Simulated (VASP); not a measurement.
Here is a VASP 6.6.1 calculation.

Contents of INCAR:

```
  PREC = Accurate
  ENCUT = 520
  EDIFF = 1E-6
  ISMEAR = 0
  SIGMA = 0.15
  LREAL = F
  LASPH = T
  NELM = 60
  ALGO = Fast
  ISIF = 2
  LWAVE = F
  LCHARG = T
  GGA = PS
  LELF = T
  LVHAR = T
  NBANDS = 16
```

KPOINTS

```
Automatic mesh
0
Gamma
  12 12 16
```

Contents of POSCAR:

```
Al2Cu
1.0
    4.0841721988      0.0000000000      0.0102104305
    0.0000000000      4.0841721988      0.0000000000
    0.0071159869      0.0000000000      2.8463947459
Al Cu
2 1
Direct
    0.5000000000      0.0000000000      0.5000000000
    0.0000000000      0.5000000000      0.5000000000
    0.0000000000      0.0000000000      0.0000000000
```

Potentials or basis: VASP PAW PBE potentials, release 64 (Al, Cu).

Run with:

```console
$ cat potpaw_PBE.64/Al/POTCAR potpaw_PBE.64/Cu/POTCAR > POTCAR
$ mpirun -np 1 vasp_std > vasp.out
```

(1) Estimate the pressure.

(2) Estimate the band gap on the k mesh.

Results:

(1) 0.0 GPa.

(2) zero (an odd number of electrons rules out a gap without spin polarisation).

Caveat: the cell differs from its parent crystal (strain +0.0050 x Voigt [0, 0, 0, 0, 1, 0]); the PAW data sets were made with another functional, which shifts forces and pressure a little.

Time and hardware: the PBEsol single point behind this (3 atoms in its input) took 6.1 min on one MPI rank of Intel Xeon Platinum 8488C (Sapphire Rapids). The host was shared, so the time is rough.
